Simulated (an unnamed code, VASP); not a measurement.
**Two plane-wave programs on Rb3HBr4**

```
CELL_PARAMETERS angstrom
6.06041 0.00000 0.00000
0.00000 6.06041 0.00000
0.00000 0.00000 6.06041
ATOMIC_POSITIONS crystal
Rb 0.00000 0.50000 0.50000
Rb 0.50000 0.00000 0.50000
Rb 0.50000 0.50000 0.00000
H 0.00000 0.00000 0.00000
Br 0.50000 0.00000 0.00000
Br 0.50000 0.50000 0.50000
Br 0.00000 0.00000 0.50000
Br 0.00000 0.50000 0.00000
```

Change from the starting cell: species swapped into the Mg3MnO4 type (Pm-3m, No. 221).

Alike in both runs: task relaxation of cell and atoms; functional PBE; k mesh 4 × 4 × 4; occupations gaussian, width 0.1 eV; no spin polarisation.

```csv
,VASP,unnamed code
version,VASP 6.6.1,unnamed code
potentials or method,"VASP PAW PBE potentials, release 64 (Rb_sv, H, Br), cutoff 600 eV","scalar-relativistic, plane waves, PAW"
valence electrons in the cell,56,56
```

|  | VASP | unnamed code | unnamed code less VASP |
| --- | --- | --- | --- |
| gap on the k mesh at the Fermi level, each at its own relaxed structure (eV) | none | none | - |
| relaxed volume (Å³/atom) | 39.99 | 39.65 | -0.338 |
| relaxed length of the cell vector where the two differ most in proportion (Å) | 6.839 | 6.820 | -0.0193 |

A gap of «none» marks a metal or a gap that the smearing closes.

Noted on VASP's run: the volume moved by over 15 %.

Time and hardware:

|  | VASP | unnamed code |
| --- | --- | --- |
| wall time | not given | 48 s |
| run on | 1 core | 1 thread |
| processor | Intel Xeon 6975P-C (Granite Rapids) | Arm Neoverse V1 |
| launch command | `mpirun -np 1 vasp_std > vasp.out` | `dft run input.yaml --threads 1 --pin off --max-ram 2048MiB --backend cpu --events-out ev --progress --plain --runs-dir out` |

Each time is that of a single run on a shared host, so it is rough. The unnamed code's time covers its whole relaxation, of 7 steps. The unnamed code was a development build.
